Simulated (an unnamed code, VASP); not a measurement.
# Zr2BiN2 in VASP and in the unnamed code

```
CELL_PARAMETERS angstrom
4.39941 0.00000 0.00000
0.00000 4.39941 0.00000
0.00000 0.00000 4.55330
ATOMIC_POSITIONS crystal
Zr 0.50000 0.00000 0.50000
Zr 0.00000 0.50000 0.50000
Bi 0.00000 0.00000 0.00000
N 0.50000 0.50000 0.65704
N 0.50000 0.50000 0.34296
```

Change from the starting cell: species swapped into the CeMg2Si2 type (P4/mmm, No. 123).

Alike in both runs: functional PBE; k mesh 8 × 8 × 8; occupations gaussian, width 0.1 eV; no spin polarisation.

The unnamed code relaxed the structure, and its values are those at the end. VASP's run is a single point on that final structure, the one shown.

|  | VASP | unnamed code |
| --- | --- | --- |
| version | VASP 6.6.1 | unnamed code |
| potentials or method | VASP PAW PBE potentials, release 64 (Zr_sv, Bi_d, N) | scalar-relativistic, plane waves, PAW |
| plane-wave cutoff (eV) | 520 | 420 |
| valence electrons in the cell | 49 | 49 |

|  | VASP | unnamed code | unnamed code less VASP |
| --- | --- | --- | --- |
| gap on the k mesh at the Fermi level (eV) | none | none | - |
| pressure (GPa) | 0.2 | 0.0 | -0.20 |
| rms of the force components (eV/Å) | 0.052 | 0.003 | -0.0495 |

A gap of «none» marks a metal or a gap that the smearing closes. The functional is the same, so the differences come from potentials, cutoffs and numerics.

Spin-orbit coupling is off throughout.

Run times:

- unnamed code: 45 s of wall time on 1 thread of an Intel Xeon Platinum 8488C (Sapphire Rapids), started by `dft run input.yaml --threads 1 --pin off --max-ram 2560MiB --backend cpu --events-out ev --progress --plain --runs-dir out`.

Each time is that of a single run on a host shared with other jobs, which can slow it. The unnamed code's time covers its whole relaxation, of 5 steps. The unnamed code was a development build. These times show the scale of the cost.
